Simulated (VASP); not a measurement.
## WC: single point with PBE+D3(BJ)

The system is WC, a slab with vacuum.

```
C W
1.0
     5.66533    0.00000    0.00000
     0.00000    5.80381    0.00000
     0.00000    0.00000   21.86396
C W
12 12
Direct
  0.25000 0.00000 0.36590
  0.25000 0.50000 0.36590
  0.75000 0.00000 0.36590
  0.75000 0.50000 0.36590
  0.25000 0.75000 0.48084
  0.25000 0.25000 0.48084
  0.75000 0.75000 0.48084
  0.75000 0.25000 0.48084
  0.25000 0.50000 0.59707
  0.25000 0.00000 0.59707
  0.75000 0.50000 0.59707
  0.75000 0.00000 0.59707
  0.00000 0.75000 0.40421
  0.00000 0.25000 0.40421
  0.50000 0.75000 0.40421
  0.50000 0.25000 0.40421
  0.00000 0.50000 0.51963
  0.00000 0.00000 0.51963
  0.50000 0.50000 0.51963
  0.50000 0.00000 0.51963
  0.00000 0.25000 0.63280
  0.00000 0.75000 0.63280
  0.50000 0.25000 0.63280
  0.50000 0.75000 0.63280
```

```yaml
Program: VASP 6.6.1
Task: single point
Functional: PBE
Dispersion: D3(BJ)
Potentials_or_basis: VASP PAW PBE potentials, release 64 (C, W_sv)
Cutoff: 520 eV
k_mesh: 4 × 3 × 1
Occupations: gaussian, width 0.1 eV
Spin: no spin polarisation
Dipole_correction: yes
Further_INCAR_settings: LREAL = Auto; ALGO = Normal; EDIFF = 1e-06; NBANDS = 126
```

The largest force is 2.542 eV/Å, the band gap on the k mesh is zero (bands 108 and 109 overlap by 0.68 eV) and the dispersion energy per atom is -0.320 eV.

Forces on the atoms (eV/Å):
```
C    0.000  0.000  2.499
C    0.000  0.000  2.499
C    0.000  0.000  2.499
C    0.000  0.000  2.499
C    0.000  0.000 -0.012
C    0.000  0.000 -0.012
C    0.000  0.000 -0.012
C    0.000  0.000 -0.012
C    0.000  0.000  0.000
C    0.000  0.000  0.000
C    0.000  0.000  0.000
C    0.000  0.000  0.000
W    0.000  0.000 -2.542
W    0.000  0.000 -2.542
W    0.000  0.000 -2.542
W    0.000  0.000 -2.542
W    0.000  0.000  0.001
W    0.000  0.000  0.001
W    0.000  0.000  0.001
W    0.000  0.000  0.001
W    0.000  0.000  0.054
W    0.000  0.000  0.054
W    0.000  0.000  0.054
W    0.000  0.000  0.054
```

Levels at points of the mesh, in eV from the Fermi level:
| k point | band 102 | band 103 | band 104 | band 105 | band 106 | band 107 | band 108 | band 109 | band 110 | band 111 |
| --- | --- | --- | --- | --- | --- | --- | --- | --- | --- | --- |
| (0.00, 0.00, 0.00) | -0.50 | -0.29 | -0.27 | -0.22 | -0.02 | 0.38 | 0.43 | 0.51 | 0.61 | 0.73 |
| (0.50, 0.00, 0.00) | -0.93 | -0.34 | -0.34 | -0.19 | -0.19 | 0.29 | 0.29 | 0.45 | 0.45 | 0.55 |

It took 52 min on 1 thread of Intel Xeon 8259CL, with other jobs on the host, peak memory 0.86 GiB.

Caveat: the k points lie up to 0.36 Å⁻¹ apart, too coarse for converged energies and pressures of a metal; spin-orbit coupling is left out, which moves the levels of the heavy elements.
